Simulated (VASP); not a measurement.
# SnSe2 (P-3m1) in VASP: single point with PBE+D3(BJ)

Aim: the single point of SnSe2 with PBE+D3(BJ).

All numbers are computed with VASP 6.6.1; they aren't measurements. Logs are shortened: lines on timing, memory, paths and dates and some standing lists are left out, and cuts for length are marked.

## (1) The cell of the first run

Symmetry: P-3m1, No. 164, trigonal system. Conventional cell: a = 3.527 Å, b = 3.527 Å, c = 5.154 Å, α = 90.00°, β = 90.00°, γ = 120.00°. Within 3.6 Å of Sn (site symmetry -3m) lie 6 Se at 2.59 Å and 6 Sn at 3.53 Å. Within 3.6 Å of Se (site symmetry 3m) lie 3 Sn at 2.59 Å and 9 Se at 2.82 to 3.53 Å.

## (2) Single point, PBE+D3(BJ)

INCAR reads:

```
  PREC = Accurate
  ENCUT = 520
  EDIFF = 1E-6
  ISMEAR = 0
  SIGMA = 0.05
  LREAL = False
  LASPH = True
  NELM = 80
  ALGO = Fast
  ISIF = 2
  LWAVE = False
  LCHARG = True
  GGA = PE
  IVDW = 12
  LELF = True
  LVHAR = True
  NBANDS = 20
```

KPOINTS reads:

```
regular mesh
0
Gamma
  18 18 10
```

POSCAR reads:

```
SnSe2
1.0
    3.5266778682      0.0000000000      0.0000000000
   -1.7633389341      3.0541926248      0.0000000000
    0.0000000000      0.0000000000      5.1544616126
Sn Se
1 2
Direct
    0.0000000000      0.0000000000      0.0000000000
    0.3333333333      0.6666666667      0.3104690314
    0.6666666667      0.3333333333      0.6895309686
```

Potentials or basis: VASP PAW PBE potentials, release 64 (Sn_d, Se).

The run is started by

```
$ cat potpaw_PBE.64/Sn_d/POTCAR potpaw_PBE.64/Se/POTCAR > POTCAR
$ mpirun -np 1 vasp_std > vasp.out
```

OUTCAR:

```text
PREC = Accurate
   ENCUT = 520
   EDIFF = 1E-6
   ISMEAR = 0
   LREAL = False
   LASPH = True
   NELM = 80
   ISIF = 2
   GGA = PE
   IVDW = 12
 IVDW          = 12

 ion  position               nearest neighbor table
   1  0.000  0.000  0.000-   2 2.59   3 2.59   2 2.59   3 2.59   3 2.59   2 2.59
   2  0.333  0.667  0.310-   1 2.59   1 2.59   1 2.59
   3  0.667  0.333  0.690-   1 2.59   1 2.59   1 2.59

  LATTYP: Found a hexagonal cell.
 ALAT       =     3.5266778682
 C/A-ratio  =     1.4615629227

  Lattice vectors:

 A1 = (   3.5266778682,   0.0000000000,   0.0000000000)
 A2 = (  -1.7633389341,   3.0541926248,   0.0000000000)
 A3 = (   0.0000000000,   0.0000000000,   5.1544616126)

Analysis of symmetry for initial positions (statically):
=====================================================================
 Subroutine PRICEL returns:
 Original cell was already a primitive cell.

 Routine SETGRP: Setting up the symmetry group for a
 hexagonal supercell.

 Subroutine GETGRP returns: Found 12 space group operations
 (whereof 12 operations were pure point group operations)
 out of a pool of 24 trial point group operations.

The static configuration has the point symmetry D_3d.

Analysis of symmetry for dynamics (positions and initial velocities):
=====================================================================
 Subroutine PRICEL returns:
 Original cell was already a primitive cell.

 Routine SETGRP: Setting up the symmetry group for a
 hexagonal supercell.

 Subroutine GETGRP returns: Found 12 space group operations
 (whereof 12 operations were pure point group operations)
 out of a pool of 24 trial point group operations.

The dynamic configuration has the point symmetry D_3d.

 Subroutine INISYM returns: Found 12 space group operations
 (whereof 12 operations are pure point group operations),
 and found     1 'primitive' translations

----------------------------------------------------------------------------------------

                                     Primitive cell

  volume of cell :      55.5195

  direct lattice vectors                    reciprocal lattice vectors
     3.526677868  0.000000000  0.000000000     0.283552975  0.163709386  0.000000000
    -1.763338934  3.054192625  0.000000000     0.000000000  0.327418772  0.000000000
     0.000000000  0.000000000  5.154461613     0.000000000  0.000000000  0.194006683

  length of vectors
     3.526677868  3.526677868  5.154461613     0.327418772  0.327418772  0.194006683

  position of ions in fractional coordinates (direct lattice)
     0.000000000  0.000000000  0.000000000
     0.333333333  0.666666667  0.310469031
     0.666666667  0.333333333  0.689530969

  ion indices of the primitive-cell ions
   primitive index   ion index
                 1           1
                 2           2
                 3           3

----------------------------------------------------------------------------------------

 KPOINTS: regular mesh

Automatic generation of k-mesh.
 Grid dimensions read from file:
 generate k-points for:   18   18   10

 Generating k-lattice:

  Cartesian coordinates                     Fractional coordinates (reciprocal lattice)
     0.015752943  0.009094966  0.000000000     0.055555556 -0.000000000  0.000000000
     0.000000000  0.018189932  0.000000000     0.000000000  0.055555556  0.000000000
     0.000000000  0.000000000  0.019400668     0.000000000  0.000000000  0.100000000

  Length of vectors
     0.018189932  0.018189932  0.019400668

  Shift w.r.t. Gamma in fractional coordinates (k-lattice)
     0.000000000  0.000000000  0.000000000

 Subroutine IBZKPT returns following result:
 ===========================================

 Found    330 irreducible k-points:

 Following reciprocal coordinates:
            Coordinates               Weight
  0.000000  0.000000  0.000000      1.000000
  0.055556  0.000000  0.000000      6.000000
  0.111111  0.000000  0.000000      6.000000
  0.166667  0.000000  0.000000      6.000000
  0.222222  0.000000  0.000000      6.000000
  0.277778  0.000000  0.000000      6.000000
[... 16 lines left out ...]
  0.333333  0.111111  0.000000     12.000000
  0.388889  0.111111  0.000000     12.000000
 [... further k-points ...]
   k-points           NKPTS =    330   k-points in BZ     NKDIM =    330   number of bands    NBANDS=     20
   number of dos      NEDOS =    301   number of ions     NIONS =      3
   total plane-waves  NPLWV =  31360
   dimension x,y,z NGX =    28 NGY =   28 NGZ =   40
   dimension x,y,z NGXF=    56 NGYF=   56 NGZF=   80
   ions per type =               1   2
   NGX,Y,Z   is equivalent  to a cutoff of  13.20, 13.20, 12.90 a.u.
   NGXF,Y,Z  is equivalent  to a cutoff of  26.40, 26.40, 25.80 a.u.
 SYSTEM =  unknown system
   PREC   = accura    normal or accurate (medium, high low for compatibility)
   ISTART =      0    job   : 0-new  1-cont  2-samecut
   ICHARG =      2    charge: 1-file 2-atom 10-const
   ISPIN  =      1    spin polarized calculation?
   LNONCOLLINEAR =      F non collinear calculations
   LSORBIT =      F    spin-orbit coupling
   LASPH  =      T    aspherical Exc in radial PAW
   ENCUT  =  520.0 eV  38.22 Ry    6.18 a.u.   6.56  6.56  9.58*2*pi/ulx,y,z
   NELM   =     80;   NELMIN=  2; NELMDL= -5     # of ELM steps
   EDIFF  = 0.1E-05   stopping-criterion for ELM
   LREAL  =      F    real-space projection
   EDIFFG = 0.1E-04   stopping-criterion for IOM
   NSW    =      0    number of steps for IOM
   IBRION =     -1    ionic relax: 0-MD 1-quasi-New 2-CG
   NFREE  =      0    steps in history (QN), initial steepest desc. (CG)
   ISIF   =      2    stress and relaxation
   ISYM   =      2    0-nonsym 1-usesym 2-fastsym
   POTIM  = 0.5000    time-step for ionic-motion
   TEBEG  =    0.0;   TEEND  =   0.0 temperature during run
   PSTRESS=    0.0 pullay stress
   NELECT =      26.0000    total number of electrons
   NUPDOWN=      -1.0000    fix difference up-down
   EMIN   =  10.00;   EMAX   =-10.00  energy-range for DOS
   EFERMI =   0.00;   METHOD = LEGACY
   ISMEAR =     0;   SIGMA  =   0.05  broadening in eV -4-tet -1-fermi 0-gaus
   EFERMI_NEDOS =   21; number of points for ismear=-14 and -15
   IALGO  =     68    algorithm
   IMIX   =      4    mixing-type and parameters
     AMIX     =   0.40;   BMIX     =  1.00
     AMIX_MAG =   1.60;   BMIX_MAG =  1.00
  volume/ion in A,a.u.               =      18.51       124.89
  Fermi-wavevector in a.u.,A,eV,Ry     =   1.271308  2.402424 21.990062  1.616224
  Thomas-Fermi vector in A             =   2.404248
   LORBIT       =      0    0 simple, 1 ext, 2 COOP (PROOUT), +10 PAW based schemes
   GGA     = PE    functional components
   LHFCALC =     F    Hartree Fock is set to
   AEXX    =    0.0000 exact exchange contribution
   IVDW    =    12    specifies the selected vdW correction
   LEPSILON=     F    determine dielectric tensor
   LRPA    =     F    only Hartree local field effects (RPA)
 non-spin polarized calculation
 RMM-DIIS sequential band-by-band and
 Gauss-broadening in eV      SIGMA  =   0.05
  energy-cutoff  :      520.00
  volume of cell :       55.52
 maximum number of plane-waves:      1525
 NGX is ok and might be reduce to    28

 number of electron      25.9999999 magnetization

 Free energy of the ion-electron system (eV)
  ---------------------------------------------------
  ext. energy  EPLUGINS =         0.00000000
  ---------------------------------------------------
  free energy    TOTEN  =       -10.01172492 eV

  energy without entropy =      -10.01099784  energy(sigma->0) =      -10.01136138

 E-fermi :   9.1254     XC(G=0): -11.2513

 val. band max:        9.1225652578   @ k =   0.2778   0.2222   0.1000
 cond. band min:       9.1255985202   @ k =   0.1667   0.1111   0.2000
 fundamental gap:      0.0030332623
 Fermi energy:         9.1254010494

 k-point     1 :       0.0000    0.0000    0.0000
  band No.  band energies     occupation
      1     -12.9965      2.00000
      2     -12.9965      2.00000
      3     -12.9373      2.00000
      4     -12.8981      2.00000
      5     -12.8981      2.00000
      6      -7.7356      2.00000
[... 12 lines left out ...]
     19      18.2565      0.00000
     20      18.2717      0.00000

 k-point     2 :       0.0556    0.0000    0.0000
  band No.  band energies     occupation
      1     -12.9993      2.00000
      2     -12.9938      2.00000
      3     -12.9354      2.00000
      4     -12.9003      2.00000
      5     -12.8980      2.00000
      6      -7.6942      2.00000
[... 12 lines left out ...]
     19      17.1524      0.00000
     20      17.8737      0.00000

 k-point     3 :       0.1111    0.0000    0.0000
  band No.  band energies     occupation
      1     -13.0080      2.00000
      2     -12.9863      2.00000
      3     -12.9297      2.00000
      4     -12.9062      2.00000
      5     -12.8974      2.00000
      6      -7.5703      2.00000
[... 12 lines left out ...]
     19      16.4159      0.00000
     20      17.5005      0.00000

 k-point     4 :       0.1667    0.0000    0.0000
  band No.  band energies     occupation
      1     -13.0226      2.00000
      2     -12.9758      2.00000
      3     -12.9239      2.00000
      4     -12.9110      2.00000
      5     -12.8953      2.00000
      6      -7.3659      2.00000
[... 429 lines left out ...]
 k-point    23 :       0.3333    0.1111    0.0000
  band No.  band energies     occupation
      1     -13.0912      2.00000
      2     -12.9640      2.00000
      3     -12.9451      2.00000
      4     -12.8770      2.00000
      5     -12.8557      2.00000
      6      -5.7831      2.00000
[... 12 lines left out ...]
     19      18.0081      0.00000
     20      20.9834      0.00000

 k-point    24 :       0.3889    0.1111    0.0000
  band No.  band energies     occupation
      1     -13.1007      2.00000
      2     -12.9642      2.00000
      3     -12.9487      2.00000
      4     -12.8659      2.00000
      5     -12.8539      2.00000
      6      -5.3866      2.00000
[... 12 lines left out ...]
     19      19.1581      0.00000
     20      21.4133      0.00000

 [... further k-points ...]

------------------------ aborting loop because EDIFF is reached ----------------------------------------

 Edisp (eV)   -1.52614

 E8    (eV) :    -0.6673

  FORCE on cell =-STRESS in cart. coord.  units (eV):
  Direction    XX          YY          ZZ          XY          YZ          ZX
  --------------------------------------------------------------------------------------
  -------------------------------------------------------------------------------------
  Total      10.47501    10.47501    10.50365     0.00000    -0.00000     0.00000
  in kB     302.28698   302.28698   303.11365     0.00000    -0.00000     0.00000
  external pressure =      302.56 kB  Pullay stress =        0.00 kB

 VOLUME and BASIS-vectors are now :
 -----------------------------------------------------------------------------
  energy-cutoff  :      520.00
  volume of cell :       55.52
      direct lattice vectors                 reciprocal lattice vectors
     3.526677868  0.000000000  0.000000000     0.283552975  0.163709386  0.000000000
    -1.763338934  3.054192625  0.000000000     0.000000000  0.327418772  0.000000000
     0.000000000  0.000000000  5.154461613     0.000000000  0.000000000  0.194006683

 POSITION                                       TOTAL-FORCE (eV/Angst)
 -----------------------------------------------------------------------------------
      0.00000      0.00000      0.00000        -0.000000      0.000000      0.000000
     -0.00000      2.03613      1.60030         0.000000     -0.000000      0.030055
      1.76334      1.01806      3.55416        -0.000000      0.000000     -0.030055
 -----------------------------------------------------------------------------------
    total drift:                               -0.000000     -0.000000     -0.000000

  FREE ENERGIE OF THE ION-ELECTRON SYSTEM (eV)
  ---------------------------------------------------
  free  energy   TOTEN  =       -11.5378628882 eV

  energy  without entropy=      -11.5371358090  energy(sigma->0) =      -11.53749935
```

It took 4.5 min on 1 thread of Oxide Virtual Turin-like, shared host; peak memory 0.43 GiB.

What came out:

```
Free energy                : -11.5379 eV
Pressure                   : 30.3 GPa
Largest force              : 0.030 eV/Å
Band gap on the k mesh     : zero (bands 13 and 14 overlap by 1.73 eV)
Dispersion energy per atom : -0.509 eV
```

Forces in eV/Å, atoms in the order of the input:
```
Sn   0.000  0.000  0.000
Se   0.000  0.000  0.030
Se   0.000  0.000 -0.030
```

Stress tensor (GPa, compression positive):
```
30.23  0.00  0.00
 0.00 30.23  0.00
 0.00  0.00 30.31
```

Levels at points of the mesh, in eV from the Fermi level:
```
           k point  band 9  band 10  band 11  band 12  band 13  band 14  band 15  band 16  band 17  band 18
(0.00, 0.00, 0.00)   -1.81    -1.81    -1.13    -1.13    -0.17     1.50     3.13     4.93     4.93     7.40
(0.50, 0.00, 0.00)   -6.05    -5.54    -4.42    -4.41    -0.41     1.93     2.94     3.10     3.65     8.03
(0.00, 0.00, 0.50)   -4.71    -2.05    -2.05    -0.49    -0.49     2.91     3.60     3.60     4.09     4.91
(0.50, 0.00, 0.50)   -8.04    -3.06    -2.97    -2.75    -2.40     1.13     2.58     4.08     5.19     6.79
```

Caveat: the cell stands under pressure; spin-orbit coupling is left out, which moves the levels of the heavy elements.
